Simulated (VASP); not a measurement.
# CuI (F-43m) in VASP: single point with PBE

Aim: the single point of CuI with PBE.

Everything below comes from runs of VASP 6.6.1. Logs are shortened: lines on timing, memory, paths and dates and some standing lists are left out, and cuts for length are marked.

## 1. The cell of the first run

It takes space group F-43m (No. 216, cubic). Conventional cell: a = 6.077 Å, b = 6.077 Å, c = 6.077 Å, α = 90.00°, β = 90.00°, γ = 90.00°. Within 3.5 Å of Cu (site symmetry -43m) lie 4 I at 2.63 Å. Within 3.5 Å of I (site symmetry -43m) lie 4 Cu at 2.63 Å.

## 2. Single point, PBE

File INCAR:

```
SYSTEM = CuI
ALGO     = Normal         ! electronic algorithm
EDIFF    = 1E-6           ! SCF threshold, eV
ENCUT    = 600            ! plane-wave cutoff, eV
GGA      = PE             ! functional
GGA_COMPAT= .FALSE.      
ISIF     = 2              ! what is computed and relaxed
ISMEAR   = 0              ! smearing method
LASPH    = .TRUE.         ! aspherical terms in the spheres
LCHARG   = .FALSE.        ! write CHGCAR
LREAL    = .FALSE.        ! projectors in reciprocal space
LWAVE    = .FALSE.        ! write WAVECAR
NBANDS   = 16             ! bands
NELM     = 120            ! most SCF steps
PREC     = Accurate       ! precision mode
SIGMA    = 0.02           ! smearing width, eV
```

File KPOINTS:

```
k-points
0
G
  8 8 8
  0 0 0
```

File POSCAR:

```
CuI
1.0
    0.0000000000      3.0387105179      3.0387105179
    3.0387105179      0.0000000000      3.0387105179
    3.0387105179      3.0387105179      0.0000000000
Cu I
1 1
Direct
    0.0000000000      0.0000000000      0.0000000000
    0.2500000000      0.2500000000      0.2500000000
```

Potentials or basis: VASP PAW PBE potentials, release 64 (Cu, I).

Command:

```console
> cat potpaw_PBE.64/Cu/POTCAR potpaw_PBE.64/I/POTCAR > POTCAR
> mpirun -np 1 vasp_std > vasp.out
```

OUTCAR:

```text
SYSTEM = CuI
   EDIFF = 1E-6
   ENCUT = 600
   GGA = PE
   ISIF = 2
   ISMEAR = 0
   LASPH = .TRUE.
   LREAL = .FALSE.
   NELM = 120
   PREC = Accurate

 ion  position               nearest neighbor table
   1  0.000  0.000  0.000-   2 2.63   2 2.63   2 2.63   2 2.63
   2  0.250  0.250  0.250-   1 2.63   1 2.63   1 2.63   1 2.63

  LATTYP: Found a face centered cubic cell.
 ALAT       =     6.0774210358

  Lattice vectors:

 A1 = (   0.0000000000,   3.0387105179,   3.0387105179)
 A2 = (   3.0387105179,   0.0000000000,   3.0387105179)
 A3 = (   3.0387105179,   3.0387105179,   0.0000000000)

Analysis of symmetry for initial positions (statically):
=====================================================================
 Subroutine PRICEL returns:
 Original cell was already a primitive cell.

 Routine SETGRP: Setting up the symmetry group for a
 face centered cubic supercell.

 Subroutine GETGRP returns: Found 24 space group operations
 (whereof 24 operations were pure point group operations)
 out of a pool of 48 trial point group operations.

The static configuration has the point symmetry T_d .

Analysis of symmetry for dynamics (positions and initial velocities):
=====================================================================
 Subroutine PRICEL returns:
 Original cell was already a primitive cell.

 Routine SETGRP: Setting up the symmetry group for a
 face centered cubic supercell.

 Subroutine GETGRP returns: Found 24 space group operations
 (whereof 24 operations were pure point group operations)
 out of a pool of 48 trial point group operations.

The dynamic configuration has the point symmetry T_d .

 Subroutine INISYM returns: Found 24 space group operations
 (whereof 24 operations are pure point group operations),
 and found     1 'primitive' translations

----------------------------------------------------------------------------------------

                                     Primitive cell

  volume of cell :      56.1175

  direct lattice vectors                    reciprocal lattice vectors
     0.000000000  3.038710518  3.038710518    -0.164543479  0.164543479  0.164543479
     3.038710518  0.000000000  3.038710518     0.164543479 -0.164543479  0.164543479
     3.038710518  3.038710518  0.000000000     0.164543479  0.164543479 -0.164543479

  length of vectors
     4.297385627  4.297385627  4.297385627     0.284997666  0.284997666  0.284997666

  position of ions in fractional coordinates (direct lattice)
     0.000000000  0.000000000  0.000000000
     0.250000000  0.250000000  0.250000000

  ion indices of the primitive-cell ions
   primitive index   ion index
                 1           1
                 2           2

----------------------------------------------------------------------------------------

 KPOINTS: k-points

Automatic generation of k-mesh.
 Grid dimensions read from file:
 generate k-points for:    8    8    8

 Generating k-lattice:

  Cartesian coordinates                     Fractional coordinates (reciprocal lattice)
    -0.020567935  0.020567935  0.020567935     0.125000000  0.000000000  0.000000000
     0.020567935 -0.020567935  0.020567935     0.000000000  0.125000000  0.000000000
     0.020567935  0.020567935 -0.020567935     0.000000000  0.000000000  0.125000000

  Length of vectors
     0.035624708  0.035624708  0.035624708

  Shift w.r.t. Gamma in fractional coordinates (k-lattice)
     0.000000000  0.000000000  0.000000000

 Subroutine IBZKPT returns following result:
 ===========================================

 Found     29 irreducible k-points:

 Following reciprocal coordinates:
            Coordinates               Weight
  0.000000  0.000000  0.000000      1.000000
  0.125000  0.000000  0.000000      8.000000
  0.250000  0.000000  0.000000      8.000000
  0.375000  0.000000  0.000000      8.000000
  0.500000  0.000000  0.000000      4.000000
  0.125000  0.125000  0.000000      6.000000
[... 16 lines left out ...]
  0.500000  0.250000  0.125000     48.000000
 -0.375000  0.250000  0.125000     24.000000
 [... further k-points ...]
   k-points           NKPTS =     29   k-points in BZ     NKDIM =     29   number of bands    NBANDS=     16
   number of dos      NEDOS =    301   number of ions     NIONS =      2
   total plane-waves  NPLWV =  46656
   dimension x,y,z NGX =    36 NGY =   36 NGZ =   36
   dimension x,y,z NGXF=    72 NGYF=   72 NGZF=   72
   ions per type =               1   1
   NGX,Y,Z   is equivalent  to a cutoff of  13.93, 13.93, 13.93 a.u.
   NGXF,Y,Z  is equivalent  to a cutoff of  27.85, 27.85, 27.85 a.u.
 SYSTEM =  CuI
   PREC   = accura    normal or accurate (medium, high low for compatibility)
   ISTART =      0    job   : 0-new  1-cont  2-samecut
   ICHARG =      2    charge: 1-file 2-atom 10-const
   ISPIN  =      1    spin polarized calculation?
   LNONCOLLINEAR =      F non collinear calculations
   LSORBIT =      F    spin-orbit coupling
   LASPH  =      T    aspherical Exc in radial PAW
   ENCUT  =  600.0 eV  44.10 Ry    6.64 a.u.   8.58  8.58  8.58*2*pi/ulx,y,z
   NELM   =    120;   NELMIN=  2; NELMDL= -5     # of ELM steps
   EDIFF  = 0.1E-05   stopping-criterion for ELM
   LREAL  =      F    real-space projection
   EDIFFG = 0.1E-04   stopping-criterion for IOM
   NSW    =      0    number of steps for IOM
   IBRION =     -1    ionic relax: 0-MD 1-quasi-New 2-CG
   NFREE  =      0    steps in history (QN), initial steepest desc. (CG)
   ISIF   =      2    stress and relaxation
   ISYM   =      2    0-nonsym 1-usesym 2-fastsym
   POTIM  = 0.5000    time-step for ionic-motion
   TEBEG  =    0.0;   TEEND  =   0.0 temperature during run
   PSTRESS=    0.0 pullay stress
   NELECT =      18.0000    total number of electrons
   NUPDOWN=      -1.0000    fix difference up-down
   EMIN   =  10.00;   EMAX   =-10.00  energy-range for DOS
   EFERMI =   0.00;   METHOD = LEGACY
   ISMEAR =     0;   SIGMA  =   0.02  broadening in eV -4-tet -1-fermi 0-gaus
   EFERMI_NEDOS =   21; number of points for ismear=-14 and -15
   IALGO  =     38    algorithm
   IMIX   =      4    mixing-type and parameters
     AMIX     =   0.40;   BMIX     =  1.00
     AMIX_MAG =   1.60;   BMIX_MAG =  1.00
  volume/ion in A,a.u.               =      28.06       189.35
  Fermi-wavevector in a.u.,A,eV,Ry     =   1.120641  2.117704 17.086676  1.255835
  Thomas-Fermi vector in A             =   2.257288
   LORBIT       =      0    0 simple, 1 ext, 2 COOP (PROOUT), +10 PAW based schemes
   GGA     = PE    functional components
   LHFCALC =     F    Hartree Fock is set to
   AEXX    =    0.0000 exact exchange contribution
   IVDW    =     0    specifies the selected vdW correction
   LEPSILON=     F    determine dielectric tensor
   LRPA    =     F    only Hartree local field effects (RPA)
 non-spin polarized calculation
 Gauss-broadening in eV      SIGMA  =   0.02
  energy-cutoff  :      600.00
  volume of cell :       56.12
 maximum number of plane-waves:      1895
 NGX is ok and might be reduce to    36

 number of electron      18.0000008 magnetization

 Free energy of the ion-electron system (eV)
  ---------------------------------------------------
  ext. energy  EPLUGINS =         0.00000000
  ---------------------------------------------------
  free energy    TOTEN  =        -5.56254991 eV

  energy without entropy =       -5.56254991  energy(sigma->0) =       -5.56254991

 E-fermi :   4.4668     XC(G=0):  -8.9040

 val. band max:        4.3538140974   @ k =   0.0000   0.0000   0.0000
 cond. band min:       5.4783911605   @ k =   0.0000   0.0000   0.0000
 fundamental gap:      1.1245770630
 Fermi energy:         4.4668177474

 k-point     1 :       0.0000    0.0000    0.0000
  band No.  band energies     occupation
      1      -9.6197      2.00000
      2       0.7470      2.00000
      3       0.7470      2.00000
      4       0.7470      2.00000
      5       2.5324      2.00000
      6       2.5324      2.00000
[... 8 lines left out ...]
     15      13.9180      0.00000
     16      13.9180      0.00000

 k-point     2 :       0.1250    0.0000    0.0000
  band No.  band energies     occupation
      1      -9.5485      2.00000
      2       0.4516      2.00000
      3       0.7523      2.00000
      4       0.7523      2.00000
      5       2.5264      2.00000
      6       2.5264      2.00000
[... 8 lines left out ...]
     15      13.2693      0.00000
     16      13.2771      0.00000

 k-point     3 :       0.2500    0.0000    0.0000
  band No.  band energies     occupation
      1      -9.3664      2.00000
      2      -0.2456      2.00000
      3       0.7623      2.00000
      4       0.7623      2.00000
      5       2.5236      2.00000
      6       2.5236      2.00000
[... 8 lines left out ...]
     15      13.0688      0.00000
     16      13.2749      0.00000

 k-point     4 :       0.3750    0.0000    0.0000
  band No.  band energies     occupation
      1      -9.1671      2.00000
      2      -0.9142      2.00000
      3       0.7674      2.00000
      4       0.7674      2.00000
      5       2.5428      2.00000
      6       2.5428      2.00000
[... 8 lines left out ...]
     15      13.9762      0.00000
     16      13.9762      0.00000
[... 324 lines left out ...]
 k-point    22 :       0.3750    0.2500    0.1250
  band No.  band energies     occupation
      1      -9.2253      2.00000
      2      -0.4458      2.00000
      3       0.5299      2.00000
      4       0.7461      2.00000
      5       2.4644      2.00000
      6       2.5690      2.00000
[... 8 lines left out ...]
     15      14.6064      0.00000
     16      15.6527      0.00000

 k-point    23 :       0.5000    0.2500    0.1250
  band No.  band energies     occupation
      1      -9.0599      2.00000
      2      -0.7836      2.00000
      3       0.3071      2.00000
      4       0.7312      2.00000
      5       2.4870      2.00000
      6       2.5475      2.00000
[... 8 lines left out ...]
     15      14.9771      0.00000
     16      15.8110      0.00000

 k-point    24 :      -0.3750    0.2500    0.1250
  band No.  band energies     occupation
      1      -8.9875      2.00000
      2      -0.9271      2.00000
      3       0.2104      2.00000
      4       0.7179      2.00000
      5       2.4696      2.00000
      6       2.5437      2.00000
[... 8 lines left out ...]
     15      15.0856      0.00000
     16      15.6347      0.00000

 [... further k-points ...]

------------------------ aborting loop because EDIFF is reached ----------------------------------------

  FORCE on cell =-STRESS in cart. coord.  units (eV):
  Direction    XX          YY          ZZ          XY          YZ          ZX
  --------------------------------------------------------------------------------------
  -------------------------------------------------------------------------------------
  Total        0.0053257      0.0053257      0.0053257     -0.0000000      0.0000000     -0.0000000
  in kB        0.1520502      0.1520502      0.1520502     -0.0000000      0.0000000     -0.0000000
  external PRESSURE =       0.1520502 kB  Pullay stress =       0.0000000 kB

 VOLUME and BASIS-vectors are now :
 -----------------------------------------------------------------------------
  energy-cutoff  :      600.00
  volume of cell :       56.12
      direct lattice vectors                 reciprocal lattice vectors
     0.000000000  3.038710518  3.038710518    -0.164543479  0.164543479  0.164543479
     3.038710518  0.000000000  3.038710518     0.164543479 -0.164543479  0.164543479
     3.038710518  3.038710518  0.000000000     0.164543479  0.164543479 -0.164543479

 POSITION                                       TOTAL-FORCE (eV/Angst)
 -----------------------------------------------------------------------------------
      0.00000      0.00000      0.00000        -0.000000     -0.000000     -0.000000
      1.51936      1.51936      1.51936         0.000000      0.000000      0.000000
 -----------------------------------------------------------------------------------
    total drift:                               -0.000000     -0.000000     -0.000000

  FREE ENERGIE OF THE ION-ELECTRON SYSTEM (eV)
  ---------------------------------------------------
  free  energy   TOTEN  =        -5.5625499147 eV

  energy  without entropy=       -5.5625499147  energy(sigma->0) =       -5.56254991
```

Wall time 25 s (1 thread of Intel Xeon 8481C, shared host); peak memory 0.22 GiB.

Results:

* Free energy: -5.5625 eV
* Pressure: 0.0 GPa
* Band gap on the k mesh: 1.12 eV

Levels at points of the mesh, in eV from the valence-band top:
```tsv
k point	band 5	band 6	band 7	band 8	band 9	band 10	band 11	band 12	band 13	band 14
(0.00, 0.00, 0.00)	-1.82	-1.82	0.00	0.00	0.00	1.12	4.88	4.88	4.88	8.17
(0.50, 0.00, 0.00)	-1.79	-1.79	-1.75	-0.70	-0.70	2.15	5.41	5.41	7.39	9.09
(0.50, 0.50, 0.00)	-1.84	-1.77	-1.74	-1.47	-1.47	2.73	2.91	9.14	9.72	9.72
```

Caveat: spin-orbit coupling is left out, which moves the levels of the heavy elements.
